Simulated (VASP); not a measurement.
# SiO2 in VASP: a series of runs

Aim: see how the results for SiO2 move with the level of theory and the settings. Levels: PBEsol, r2SCAN+rVV10. Tasks: single point, relaxation of cell and atoms.

All numbers are computed with VASP 6.6.1; they aren't measurements. Logs are shortened: lines on timing, memory, paths and dates and some standing lists are left out, and cuts for length are marked.

## (1) The cell of the first run

It takes space group P3_121 (No. 152, trigonal). The conventional cell has a = 4.948 Å, b = 4.948 Å, c = 5.442 Å, α = 90.00°, β = 90.00°, γ = 120.00°. Within 2.2 Å of Si (site symmetry 2) lie 4 O at 1.62 Å. O (site symmetry 1) has 2 Si at 1.62 Å within 2.2 Å.

## (2) Single point, PBEsol

INCAR

```
SYSTEM = SiO2
ALGO = Normal
EDIFF = 1E-6
ENCUT = 600
GGA = PS
GGA_COMPAT = .False.
ISIF = 2
ISMEAR = -1
LASPH = .True.
LCHARG = .False.
LREAL = .False.
LWAVE = .False.
NBANDS = 34
NELM = 120
PREC = Accurate
SIGMA = 0.03
```

KPOINTS

```
k-points
0
Gamma
  6 6 4
  0 0 0
```

POSCAR

```
SiO2
1.0
    4.9482148882      0.0000000000      0.0000000000
   -2.4741074441      4.2852797965      0.0000000000
    0.0000000000      0.0000000000      5.4415136987
Si O
3 6
Direct
    0.5296092980      0.5296092980      0.0000000000
    0.0000000000      0.4703907020      0.6666666667
    0.4703907020      0.0000000000      0.3333333333
    0.2668722275      0.4125402057      0.7855790563
    0.5874597943      0.8543320218      0.1189123897
    0.1456679782      0.7331277725      0.4522457230
    0.4125402057      0.2668722275      0.2144209437
    0.7331277725      0.1456679782      0.5477542770
    0.8543320218      0.5874597943      0.8810876103
```

Potentials or basis: VASP PAW PBE potentials, release 64 (Si, O).

Run with:

```bash
$ cat potpaw_PBE.64/Si/POTCAR potpaw_PBE.64/O/POTCAR > POTCAR
$ mpirun -np 1 vasp_std > vasp.out
```

OUTCAR:

```text
SYSTEM = SiO2
   EDIFF = 1E-6
   ENCUT = 600
   GGA = PS
   ISIF = 2
   ISMEAR = -1
   LASPH = .True.
   LREAL = .False.
   NELM = 120
   PREC = Accurate

 ion  position               nearest neighbor table
   1  0.530  0.530  0.000-   5 1.62   9 1.62   7 1.62   4 1.62   3 3.08   3 3.08   2 3.08   2 3.08

   2  0.000  0.470  0.667-   4 1.62   8 1.62   9 1.62   6 1.62   1 3.08   1 3.08   3 3.08   3 3.08

   3  0.470  0.000  0.333-   7 1.62   6 1.62   5 1.62   8 1.62   1 3.08   1 3.08   2 3.08   2 3.08

   4  0.267  0.413  0.786-   2 1.62   1 1.62
   5  0.587  0.854  0.119-   1 1.62   3 1.62
   6  0.146  0.733  0.452-   3 1.62   2 1.62
   7  0.413  0.267  0.214-   3 1.62   1 1.62
   8  0.733  0.146  0.548-   2 1.62   3 1.62
   9  0.854  0.587  0.881-   1 1.62   2 1.62

  LATTYP: Found a hexagonal cell.
 ALAT       =     4.9482148882
 C/A-ratio  =     1.0996922772

  Lattice vectors:

 A1 = (   4.9482148882,   0.0000000000,   0.0000000000)
 A2 = (  -2.4741074441,   4.2852797965,   0.0000000000)
 A3 = (   0.0000000000,   0.0000000000,   5.4415136987)

Analysis of symmetry for initial positions (statically):
=====================================================================
 Subroutine PRICEL returns:
 Original cell was already a primitive cell.

 Routine SETGRP: Setting up the symmetry group for a
 hexagonal supercell.

 Subroutine GETGRP returns: Found  6 space group operations
 (whereof  2 operations were pure point group operations)
 out of a pool of 24 trial point group operations.

The static configuration has the point symmetry C_2 .
 The point group associated with its full space group is D_3 .

Analysis of symmetry for dynamics (positions and initial velocities):
=====================================================================
 Subroutine PRICEL returns:
 Original cell was already a primitive cell.

 Routine SETGRP: Setting up the symmetry group for a
 hexagonal supercell.

 Subroutine GETGRP returns: Found  6 space group operations
 (whereof  2 operations were pure point group operations)
 out of a pool of 24 trial point group operations.

The dynamic configuration has the point symmetry C_2 .
 The point group associated with its full space group is D_3 .

 Subroutine INISYM returns: Found  6 space group operations
 (whereof  2 operations are pure point group operations),
 and found     1 'primitive' translations

----------------------------------------------------------------------------------------

                                     Primitive cell

  volume of cell :     115.3845

  direct lattice vectors                    reciprocal lattice vectors
     4.948214888  0.000000000  0.000000000     0.202093083  0.116678496  0.000000000
    -2.474107444  4.285279797  0.000000000     0.000000000  0.233356991  0.000000000
     0.000000000  0.000000000  5.441513699     0.000000000  0.000000000  0.183772394

  length of vectors
     4.948214888  4.948214888  5.441513699     0.233356991  0.233356991  0.183772394

  position of ions in fractional coordinates (direct lattice)
     0.529609298  0.529609298  0.000000000
     1.000000000  0.470390702  0.666666667
     0.470390702  0.000000000  0.333333333
     0.266872228  0.412540206  0.785579056
     0.587459794  0.854332022  0.118912390
     0.145667978  0.733127772  0.452245723
     0.412540206  0.266872228  0.214420944
     0.733127772  0.145667978  0.547754277
     0.854332022  0.587459794  0.881087610

  ion indices of the primitive-cell ions
   primitive index   ion index
                 1           1
                 2           2
                 3           3
                 4           4
                 5           5
                 6           6
                 7           7
                 8           8
                 9           9

----------------------------------------------------------------------------------------

 KPOINTS: k-points

Automatic generation of k-mesh.
 Grid dimensions read from file:
 generate k-points for:    6    6    4

 Generating k-lattice:

  Cartesian coordinates                     Fractional coordinates (reciprocal lattice)
     0.033682180  0.019446416  0.000000000     0.166666667  0.000000000  0.000000000
     0.000000000  0.038892832  0.000000000     0.000000000  0.166666667  0.000000000
     0.000000000  0.000000000  0.045943099     0.000000000  0.000000000  0.250000000

  Length of vectors
     0.038892832  0.038892832  0.045943099

  Shift w.r.t. Gamma in fractional coordinates (k-lattice)
     0.000000000  0.000000000  0.000000000

 Subroutine IBZKPT returns following result:
 ===========================================

 Found     24 irreducible k-points:

 Following reciprocal coordinates:
            Coordinates               Weight
  0.000000  0.000000  0.000000      1.000000
  0.166667  0.000000  0.000000      6.000000
  0.333333  0.000000  0.000000      6.000000
  0.500000  0.000000  0.000000      3.000000
  0.166667  0.166667  0.000000      6.000000
  0.333333  0.166667  0.000000     12.000000
[... 16 lines left out ...]
  0.333333  0.166667  0.500000     12.000000
  0.333333  0.333333  0.500000      2.000000
   k-points           NKPTS =     24   k-points in BZ     NKDIM =     24   number of bands    NBANDS=     34
   number of dos      NEDOS =    301   number of ions     NIONS =      9
   total plane-waves  NPLWV =  76800
   dimension x,y,z NGX =    40 NGY =   40 NGZ =   48
   dimension x,y,z NGXF=    80 NGYF=   80 NGZF=   96
   ions per type =               3   6
   NGX,Y,Z   is equivalent  to a cutoff of  13.44, 13.44, 14.66 a.u.
   NGXF,Y,Z  is equivalent  to a cutoff of  26.88, 26.88, 29.33 a.u.
 SYSTEM =  SiO2
   PREC   = accura    normal or accurate (medium, high low for compatibility)
   ISTART =      0    job   : 0-new  1-cont  2-samecut
   ICHARG =      2    charge: 1-file 2-atom 10-const
   ISPIN  =      1    spin polarized calculation?
   LNONCOLLINEAR =      F non collinear calculations
   LSORBIT =      F    spin-orbit coupling
   LASPH  =      T    aspherical Exc in radial PAW
   ENCUT  =  600.0 eV  44.10 Ry    6.64 a.u.   9.88  9.88 10.87*2*pi/ulx,y,z
   NELM   =    120;   NELMIN=  2; NELMDL= -5     # of ELM steps
   EDIFF  = 0.1E-05   stopping-criterion for ELM
   LREAL  =      F    real-space projection
   EDIFFG = 0.1E-04   stopping-criterion for IOM
   NSW    =      0    number of steps for IOM
   IBRION =     -1    ionic relax: 0-MD 1-quasi-New 2-CG
   NFREE  =      0    steps in history (QN), initial steepest desc. (CG)
   ISIF   =      2    stress and relaxation
   ISYM   =      2    0-nonsym 1-usesym 2-fastsym
   POTIM  = 0.5000    time-step for ionic-motion
   TEBEG  =    0.0;   TEEND  =   0.0 temperature during run
   PSTRESS=    0.0 pullay stress
   NELECT =      48.0000    total number of electrons
   NUPDOWN=      -1.0000    fix difference up-down
   EMIN   =  10.00;   EMAX   =-10.00  energy-range for DOS
   EFERMI =   0.00;   METHOD = LEGACY
   ISMEAR =    -1;   SIGMA  =   0.03  broadening in eV -4-tet -1-fermi 0-gaus
   EFERMI_NEDOS =   21; number of points for ismear=-14 and -15
   IALGO  =     38    algorithm
   IMIX   =      4    mixing-type and parameters
     AMIX     =   0.40;   BMIX     =  1.00
     AMIX_MAG =   1.60;   BMIX_MAG =  1.00
  volume/ion in A,a.u.               =      12.82        86.52
  Fermi-wavevector in a.u.,A,eV,Ry     =   1.222098  2.309431 20.320626  1.493524
  Thomas-Fermi vector in A             =   2.357257
   LORBIT       =      0    0 simple, 1 ext, 2 COOP (PROOUT), +10 PAW based schemes
   GGA     = PS    functional components
   LHFCALC =     F    Hartree Fock is set to
   AEXX    =    0.0000 exact exchange contribution
   IVDW    =     0    specifies the selected vdW correction
   LEPSILON=     F    determine dielectric tensor
   LRPA    =     F    only Hartree local field effects (RPA)
 non-spin polarized calculation
  energy-cutoff  :      600.00
  volume of cell :      115.38
 maximum number of plane-waves:      3882
   NGX = 19   NGY = 19   NGZ = 21

 number of electron      48.0000007 magnetization

 Free energy of the ion-electron system (eV)
  ---------------------------------------------------
  ext. energy  EPLUGINS =         0.00000000
  ---------------------------------------------------
  free energy    TOTEN  =       -74.02946489 eV

  energy without entropy =      -74.02946489  energy(sigma->0) =      -74.02946489

 E-fermi :   1.5340     XC(G=0):  -9.3393

 val. band max:        0.8612576573   @ k =   0.3333   0.3333   0.0000
 cond. band min:       6.5852693499   @ k =   0.0000   0.0000   0.0000
 fundamental gap:      5.7240116926
 Fermi energy:         1.5339566157

 k-point     1 :       0.0000    0.0000    0.0000
  band No.  band energies     occupation
      1     -18.4120      2.00000
      2     -16.9009      2.00000
      3     -16.9009      2.00000
      4     -16.2592      2.00000
      5     -16.2372      2.00000
      6     -16.2372      2.00000
[... 26 lines left out ...]
     33      13.2142      0.00000
     34      13.2144      0.00000

 k-point     2 :       0.1667    0.0000    0.0000
  band No.  band energies     occupation
      1     -18.3316      2.00000
      2     -16.9928      2.00000
      3     -16.8903      2.00000
      4     -16.2861      2.00000
      5     -16.2526      2.00000
      6     -16.2371      2.00000
[... 26 lines left out ...]
     33      12.9948      0.00000
     34      13.1243      0.00000
[... 775 lines left out ...]
     33      11.9589      0.00000
     34      12.6964      0.00000

 k-point    24 :       0.3333    0.3333    0.5000
  band No.  band energies     occupation
      1     -17.8362      2.00000
      2     -17.2068      2.00000
      3     -17.2068      2.00000
      4     -16.3443      2.00000
      5     -16.2894      2.00000
      6     -16.2894      2.00000
[... 26 lines left out ...]
     33      12.3148      0.00000
     34      12.3538      0.00000

------------------------ aborting loop because EDIFF is reached ----------------------------------------

  FORCE on cell =-STRESS in cart. coord.  units (eV):
  Direction    XX          YY          ZZ          XY          YZ          ZX
  --------------------------------------------------------------------------------------
  -------------------------------------------------------------------------------------
  Total        0.2686284      0.2686284      0.2811322     -0.0000000      0.0000000      0.0000000
  in kB        3.7300539      3.7300539      3.9036760     -0.0000000      0.0000000      0.0000000
  external PRESSURE =       3.7879279 kB  Pullay stress =       0.0000000 kB

 VOLUME and BASIS-vectors are now :
 -----------------------------------------------------------------------------
  energy-cutoff  :      600.00
  volume of cell :      115.38
      direct lattice vectors                 reciprocal lattice vectors
     4.948214888  0.000000000  0.000000000     0.202093083  0.116678496  0.000000000
    -2.474107444  4.285279797  0.000000000     0.000000000  0.233356991  0.000000000
     0.000000000  0.000000000  5.441513699     0.000000000  0.000000000  0.183772394

 POSITION                                       TOTAL-FORCE (eV/Angst)
 -----------------------------------------------------------------------------------
      1.31031      2.26952      0.00000         0.007288      0.012622      0.000000
     -1.16380      2.01576      3.62768         0.007288     -0.012622      0.000000
      2.32759      0.00000      1.81384        -0.014575     -0.000000      0.000000
      0.29987      1.76785      4.27474         0.014404     -0.008541     -0.007236
      0.79317      3.66105      0.64706         0.000194      0.016745     -0.007236
     -1.09304      3.14166      2.46090        -0.014599     -0.008204     -0.007236
      1.38107      1.14362      1.16677        -0.014599      0.008204      0.007236
      3.26728      0.62423      2.98061         0.000194     -0.016745      0.007236
      2.77398      2.51743      4.79445         0.014404      0.008541      0.007236
 -----------------------------------------------------------------------------------
    total drift:                               -0.000001     -0.000003      0.000000

  FREE ENERGIE OF THE ION-ELECTRON SYSTEM (eV)
  ---------------------------------------------------
  free  energy   TOTEN  =       -74.0294648925 eV

  energy  without entropy=      -74.0294648925  energy(sigma->0) =      -74.02946489
```

Wall time 4.1 min (1 thread of Oxide Virtual Turin-like, shared host); peak memory 0.26 GiB.

Results:

```
Free energy            : -74.0295 eV
Pressure               : 0.4 GPa
Largest force          : 0.018 eV/Å
Band gap on the k mesh : 5.72 eV (least direct gap 6.04 eV)
```

Forces in eV/Å, atoms in the order of the input:
```
Si   0.007  0.013  0.000
Si   0.007 -0.013  0.000
Si  -0.015  0.000  0.000
O    0.014 -0.009 -0.007
O    0.000  0.017 -0.007
O   -0.015 -0.008 -0.007
O   -0.015  0.008  0.007
O    0.000 -0.017  0.007
O    0.014  0.009  0.007
```

Levels at points of the mesh, in eV from the valence-band top:
| k point | band 22 | band 23 | band 24 | band 25 | band 26 | band 27 |
| --- | --- | --- | --- | --- | --- | --- |
| (0.00, 0.00, 0.00) | -0.68 | -0.32 | -0.32 | 5.72 | 9.04 | 9.04 |
| (0.50, 0.00, 0.00) | -0.77 | -0.27 | -0.04 | 7.95 | 8.73 | 9.41 |
| (0.00, 0.00, 0.50) | -0.21 | -0.21 | -0.09 | 7.67 | 7.67 | 8.79 |
| (0.50, 0.00, 0.50) | -0.84 | -0.60 | -0.19 | 8.55 | 9.08 | 9.39 |

Caveat: the PAW data sets were made with another functional, which shifts forces and pressure a little. A k mesh can miss the band edges.

## (3) Single point, r2SCAN+rVV10

This run uses another cell than the first one, of 12.26 Å³/atom.

POSCAR

```
SiO2
1.0
    4.8681456595      0.0000000000      0.0000000000
   -2.4340728298      4.2159378105      0.0000000000
    0.0000000000      0.0000000000      5.3769409521
Si O
3 6
Direct
    0.5360386456      0.5360386456      0.0000000000
    0.0000000000      0.4639613544      0.6666666667
    0.4639613544      0.0000000000      0.3333333333
    0.2773421297      0.4107013579      0.7779883650
    0.5892986421      0.8666407718      0.1113216983
    0.1333592282      0.7226578703      0.4446550316
    0.4107013579      0.2773421297      0.2220116350
    0.7226578703      0.1333592282      0.5553449684
    0.8666407718      0.5892986421      0.8886783017
```

INCAR.step1

```
ALGO = Normal
EDIFF = 1E-5
ENCUT = 660
GGA = PE
GGA_COMPAT = F
ISMEAR = -1
LASPH = T
LCHARG = F
LREAL = F
LWAVE = T
NBANDS = 34
NELM = 120
PREC = Accurate
SIGMA = 0.03
```

INCAR.step2

```
ALGO = Normal
BPARAM = 11.95
CPARAM = 0.0093
EDIFF = 1E-6
ENCUT = 660
GGA_COMPAT = F
ISIF = 2
ISMEAR = -1
ISTART = 1
IVDW_NL = 2
LASPH = T
LCHARG = F
LMIXTAU = T
LREAL = F
LUSE_VDW = T
LWAVE = F
METAGGA = R2SCAN
NBANDS = 34
NELM = 120
PREC = Accurate
SIGMA = 0.03
```

KPOINTS

```
k-points
0
Gamma
  6 6 4
```

Potentials or basis: VASP PAW PBE potentials, release 64 (Si, O).

Run with:

```bash
$ cat potpaw_PBE.64/Si/POTCAR potpaw_PBE.64/O/POTCAR > POTCAR
$ cp INCAR.step1 INCAR
$ mpirun -np 1 vasp_std > vasp.out
$ cp INCAR.step2 INCAR
$ mpirun -np 1 vasp_std > vasp.out
```

OUTCAR:

```text
BPARAM = 11.95
   EDIFF = 1E-6
   ENCUT = 660
   ISIF = 2
   ISMEAR = -1
   ISTART = 1
   IVDW_NL = 2
   LASPH = T
   LREAL = F
   METAGGA = R2SCAN
   NELM = 120
   PREC = Accurate

 ion  position               nearest neighbor table
   1  0.536  0.536  0.000-   9 1.61   5 1.61   4 1.62   7 1.62   2 3.04   2 3.04   3 3.04   3 3.04

   2  0.000  0.464  0.667-   4 1.61   8 1.61   9 1.62   6 1.62   1 3.04   1 3.04   3 3.04   3 3.04

[... 1111 lines left out ...]
  Total       -0.0328598     -0.0328598     -0.0069172      0.0000000     -0.0000000      0.0000000
  in kB       -0.4770702     -0.4770702     -0.1004265      0.0000000     -0.0000000      0.0000000
  external PRESSURE =      -0.3515223 kB  Pullay stress =       0.0000000 kB

 VOLUME and BASIS-vectors are now :
 -----------------------------------------------------------------------------
  energy-cutoff  :      660.00
  volume of cell :      110.36
      direct lattice vectors                 reciprocal lattice vectors
     4.868145659  0.000000000  0.000000000     0.205417025  0.118597575  0.000000000
    -2.434072830  4.215937810  0.000000000     0.000000000  0.237195150  0.000000000
     0.000000000  0.000000000  5.376940952     0.000000000  0.000000000  0.185979353

 POSITION                                       TOTAL-FORCE (eV/Angst)
 -----------------------------------------------------------------------------------
      1.30476      2.25991      0.00000         0.009237      0.016000     -0.000000
     -1.12932      1.95603      3.58463         0.009237     -0.016000     -0.000000
      2.25863      0.00000      1.79231        -0.018475      0.000000     -0.000000
      0.35046      1.73149      4.18320         0.003408      0.002701     -0.000256
      0.75932      3.65370      0.59857        -0.004043      0.001601     -0.000256
     -1.10979      3.04668      2.39088         0.000635     -0.004302     -0.000256
      1.32428      1.16926      1.19374         0.000635      0.004302      0.000256
      3.19340      0.56223      2.98606        -0.004043     -0.001601      0.000256
      2.78454      2.48445      4.77837         0.003408     -0.002701      0.000256
 -----------------------------------------------------------------------------------
    total drift:                                0.000000     -0.000000      0.000000

  FREE ENERGIE OF THE ION-ELECTRON SYSTEM (eV)
  ---------------------------------------------------
  free  energy   TOTEN  =       -87.9997741894 eV

  energy  without entropy=      -87.9997741894  energy(sigma->0) =      -87.99977419
```

OUTCAR.step1:

```text
EDIFF = 1E-5
   ENCUT = 660
   GGA = PE
   ISMEAR = -1
   LASPH = T
[... 1138 lines left out ...]
     -1.10979      3.04668      2.39088        -0.215420      0.001203     -0.123141
      1.32428      1.16926      1.19374        -0.215420     -0.001203      0.123141
      3.19340      0.56223      2.98606         0.108752     -0.185957      0.123141
      2.78454      2.48445      4.77837         0.106668      0.187161      0.123141
 -----------------------------------------------------------------------------------
    total drift:                                0.000000     -0.000000      0.000000

  FREE ENERGIE OF THE ION-ELECTRON SYSTEM (eV)
  ---------------------------------------------------
  free  energy   TOTEN  =       -71.0488489637 eV

  energy  without entropy=      -71.0488489637  energy(sigma->0) =      -71.04884896
```

Wall time 21 min (1 thread of Oxide Virtual Turin-like, shared host); peak memory 0.61 GiB.

Results:

| Quantity | Value |
| --- | --- |
| Free energy | -87.9998 eV |
| Pressure | 0.0 GPa |
| Largest force | 0.018 eV/Å |
| Band gap on the k mesh | 6.60 eV (least direct gap 6.88 eV) |

Forces on the atoms (eV/Å):
```
Si   0.009  0.016  0.000
Si   0.009 -0.016  0.000
Si  -0.018  0.000  0.000
O    0.003  0.003  0.000
O   -0.004  0.002  0.000
O    0.001 -0.004  0.000
O    0.001  0.004  0.000
O   -0.004 -0.002  0.000
O    0.003 -0.003  0.000
```

Caveat: the PAW data sets were made with another functional, which shifts forces and pressure a little.

(Part 1 of 2 ends here.)
